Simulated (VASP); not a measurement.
Ge3Pd, 4 atoms in the cell. The structure is orthorhombic, space group Amm2 (No. 38). The conventional cell has a = 4.142 Å, b = 5.858 Å, c = 5.858 Å, α = 90.00°, β = 90.00°, γ = 90.00°. Ge (site symmetry m) has 8 Ge at 2.91 to 2.95 Å and 4 Pd at 2.93 Å within 3.8 Å. Within 3.8 Å of Ge (site symmetry mm2) lie 4 Pd at 2.89 to 2.97 Å and 8 Ge at 2.91 to 2.95 Å. Within 3.8 Å of Pd (site symmetry mm2) lie 12 Ge at 2.89 to 2.97 Å. 

| Item | Value |
| --- | --- |
| Program | VASP 6.6.1 |
| Task | relaxation of the atoms |
| Functional | PBE |
| Potentials or basis | VASP PAW PBE potentials, release 64 (Ge_d, Pd) |
| Cutoff | 520 eV |
| k mesh | 5 × 5 × 5 |
| Occupations | gaussian, width 0.05 eV |
| Spin | no spin polarisation |
| Dipole correction | no |
| Further INCAR settings | ALGO = Normal; EDIFF = 1e-07; IBRION = 2; EDIFFG = -0.01; NSW = 60 |

Potentials or basis: VASP PAW PBE potentials, release 64 (Ge_d, Pd).

Run with:

```sh
$ cat potpaw_PBE.64/Ge_d/POTCAR potpaw_PBE.64/Pd/POTCAR > POTCAR
$ mpirun -np 1 vasp_std > vasp.out
```

Hardware: 1 thread of Intel(R) Xeon(R) Platinum 8259CL CPU @ 2.50GHz (Skylake/Cascade Lake), with other jobs on the host.

Q: How long does it take, and how much memory?

A: It took 17 min on 1 thread of Intel(R) Xeon(R) Platinum 8259CL CPU @ 2.50GHz (Skylake/Cascade Lake) (shared host), peak memory 0.21 GiB. Counts: scf iterations 249, k points 27, ion steps 37.
